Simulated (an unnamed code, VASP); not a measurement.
## NaF in VASP and in the unnamed code

```xyz
4
Lattice="3.9022 0.0000 0.0000 -1.9511 3.3794 0.0000 0.0000 0.0000 4.6086" Properties=species:S:1:pos:R:3 pbc="T T T"
Na    0.0000    2.2529   -0.2880
Na    1.9511    1.1265    2.0163
F     0.0000    2.2529    2.0162
F     1.9511    1.1265    4.3205
```

Alike in both runs: task single point; functional PBE; k mesh 6 × 6 × 4; no spin polarisation.

```csv
,VASP,unnamed code
version,VASP 6.6.1,unnamed code
potentials or method,"VASP PAW PBE potentials, release 64 (Na_pv, F)","plane waves, PAW"
plane-wave cutoff (eV),520,420
occupations,"gaussian, width 0.01 eV",fixed
valence electrons in the cell,28,32
```

The unnamed code gave:

* gap on the k mesh at the Fermi level (eV): 5.60
* pressure (GPa): 1.2
* traceless stress, the component that is largest in VASP (GPa): 0.10

Q: Estimate VASP's values.

A: gap on the k mesh at the Fermi level (eV): 5.58; pressure (GPa): 1.1; traceless stress, the component that is largest in VASP (GPa): 0.09.

VASP's potentials hold 28 valence electrons a cell and the unnamed code's 32, so a difference there can come from the potentials and not from the codes. The unnamed code's warnings: structure snapped to symmetry.

Cost of the runs:

- unnamed code: 0.62 s of wall time on 2 threads of an Arm Neoverse V2, started by `dft run input.yaml --threads 2 --pin off --max-ram 2764MiB --backend cpu --events-out ev --progress --plain --runs-dir out`.

Each time is that of a single run on a shared host, so it is rough. A run may also have computed things that aren't shown. The unnamed code was a development build. These times show the scale of the cost.
